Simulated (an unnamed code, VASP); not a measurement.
## Zr in VASP and in the unnamed code

```
Zr
1.0
     5.68515    0.00000    0.00000
     0.00000    5.68515    0.00000
     0.00000    0.00000    5.68515
Zr
8
Direct
  0.50000 0.50000 0.50000
  0.00000 0.00000 0.00000
  0.25000 0.00000 0.50000
  0.50000 0.25000 0.00000
  0.50000 0.75000 0.00000
  0.75000 0.00000 0.50000
  0.00000 0.50000 0.75000
  0.00000 0.50000 0.25000
```

Alike in both runs: functional PBE; k mesh 8 × 8 × 8; occupations gaussian, width 0.1 eV; no spin polarisation.

The unnamed code relaxed the structure, and its values are those at the end. VASP's run is a single point on that final structure, the one shown.

|  | VASP | unnamed code |
| --- | --- | --- |
| version | VASP 6.6.1 | unnamed code |
| potentials or method | VASP PAW PBE potentials, release 64 (Zr_sv) | scalar-relativistic, plane waves, PAW |
| plane-wave cutoff (eV) | 520 | 420 |
| valence electrons in the cell | 96 | 96 |

|  | VASP | unnamed code | unnamed code less VASP |
| --- | --- | --- | --- |
| gap on the k mesh at the Fermi level (eV) | none | none | - |
| pressure (GPa) | 0.0 | 0.0 | -0.04 |

A gap of «none» marks a metal or a gap that the smearing closes. The functional is the same, so the differences come from potentials, cutoffs and numerics.
